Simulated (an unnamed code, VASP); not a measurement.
# Y: VASP beside the unnamed code

```
Y
1.0
     3.65601    0.00000    0.00000
    -1.82801    3.16620    0.00000
     0.00000    0.00000    5.68347
Y
2
Direct
  0.33333 0.66667 0.25000
  0.66667 0.33333 0.75000
```

Alike in both runs: functional PBE; k mesh 14 × 14 × 7; occupations fermi-dirac, width 0.05 eV; no spin polarisation.

The unnamed code relaxed the structure, and its values are those at the end. VASP's run is a single point on that final structure, the one shown.

|  | VASP | unnamed code |
| --- | --- | --- |
| version | VASP 6.6.1 | unnamed code |
| potentials or method | VASP PAW PBE potentials, release 64 (Y_sv) | PAW with the unnamed code's default frozen-core files, scalar-relativistic |
| plane-wave cutoff (eV) | 520 | 420 |
| valence electrons in the cell | 22 | 22 |

The unnamed code gave:

- pressure (GPa): 0.0

Problem. Estimate VASP's values.

Solution. Pressure (GPa): -0.1.

Time and hardware:

|  | VASP | unnamed code |
| --- | --- | --- |
| wall time | not given | 17 s |
| run on | 1 core | 1 thread |
| processor | Intel Xeon 6975P-C (Granite Rapids) | Arm Neoverse V2 |
| launch command | `mpirun -np 1 vasp_std > vasp.out` | `dft run input.yaml --threads 1 --pin off --max-ram 2048MiB --backend cpu --events-out ev --progress --plain --runs-dir out` |

Each run was timed once on a host shared with other jobs, which can slow it. The unnamed code's time covers its whole relaxation, of 5 steps. The unnamed code was a development build. These times show the scale of the cost.
